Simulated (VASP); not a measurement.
Runs of VASP 6.6.1 on V. The typed cell holds 1 atom: a = 2.764 Å, b = 2.587 Å, c = 2.694 Å, α = 57.81°, β = 58.52°, γ = 63.76°. 

| fixed moment (μB) | k mesh | pressure (GPa) | moment (μB) |
| --- | --- | --- | --- |
| 2.0 | 10 × 10 × 10 | (a) | 2.00 |
| - | 13 × 14 × 14 | 3.5 | 0.00 |
| 2.5 | 10 × 10 × 10 | (b) | 2.50 |
| 3.0 | 10 × 10 × 10 | 42.9 | 3.00 |

Alike in all rows: task single point; level PBE; potentials or basis VASP PAW PBE potentials, release 64 (V_sv); spin collinear, ferromagnetic start; cell as given; cutoff (eV) 520; smearing fermi-dirac 0.05 eV.

**Question.** Estimate the missing entries.

**Answer.** (a) 20.7; (b) 30.6.

Caveats: the total moment is fixed, so each spin has its own Fermi level and the state may be an excited one (at least some runs); the stress differs along the axes, from 18 to 24 GPa (at least some runs); the stress differs along the axes, from -8 to 11 GPa (at least some runs); the moments typed at the start vanished in this run (at least some runs); the stress differs along the axes, from 27 to 35 GPa (at least some runs); the stress differs along the axes, from 39 to 49 GPa (at least some runs).

Timing: 4 timed runs behind this (PBE single point) needed 3.6 to 5.1 min of wall time each, on one MPI rank of Intel Xeon 8259CL. Launch command: `mpirun -np 1 vasp_std > vasp.out`. The hosts were shared, so the times are rough.
